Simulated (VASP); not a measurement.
A run of VASP 6.6.1 is set up as follows.

File INCAR:

```
SYSTEM = AlO3
ALGO = Normal
EDIFF = 1E-6
ENCUT = 520
GGA = PE
ISIF = 2
ISMEAR = 1
IVDW = 12
LASPH = .TRUE.
LCHARG = .FALSE.
LREAL = Auto
LWAVE = .FALSE.
NBANDS = 56
NELM = 100
PREC = Accurate
SIGMA = 0.15
```

The input KPOINTS:

```
k-points
0
G
  3 3 4
  0 0 0
```

The input POSCAR:

```
AlO3
1.0
    5.4695350000      0.1149690000     -0.1945180000
    0.1216160000      6.1706080000      0.1592140000
   -0.1285230000      0.0994470000      3.6160860000
O Al
12 4
Direct
    0.0006491627      0.2630604514      0.9833724549
    0.4744005954      0.7100661986      0.3847021269
    0.5227616608      0.2647258427      0.5562280577
    0.9852296099      0.7914816169      0.1152607928
    0.2186800851     -0.0106772047      0.4388308722
    0.4107327281      0.9829431525      0.8715455323
    0.6159972836      0.4618992444      0.0847711402
    0.8291304861      0.5399436813      0.6573843129
    0.7872510938      0.9828962138      0.6204439470
    0.6482427145      0.0428757348      0.0952249087
    0.2755711641      0.5489706622      0.9597483956
    0.1734730984      0.4318915387      0.3812944329
    0.3633704132      0.2458030879      0.0711450981
    0.0982389611      0.7397399126      0.6228196165
    0.8442548764      0.2792399046      0.4408365475
    0.6642162726      0.7602872913      0.9385187853
```

Potentials or basis: VASP PAW PBE potentials, release 64 (O, Al).

Launch:

```console
$ cat potpaw_PBE.64/O/POTCAR potpaw_PBE.64/Al/POTCAR > POTCAR
$ mpirun -np 1 vasp_std > vasp.out
```

(1) Predict the band gap on the k mesh.

(2) What does it give for the pressure?

Results:

(1) zero (band 42 reaches 6.80 eV, above the bottom of band 43 at 6.72 eV).

(2) 28.8 GPa.

Caveat: the k points lie up to 0.44 Å⁻¹ apart; pairwise dispersion overbinds metals, which lowers pressure and volume; forces of over 1 eV/Å act on the atoms, so gaps and moduli don't describe the material at rest.

Cost: the PBE+D3(BJ) single point behind this (16 atoms in its input) took 4.4 min (wall time) on one MPI rank of Intel Xeon Platinum 8488C (Sapphire Rapids). The host was shared with other jobs.
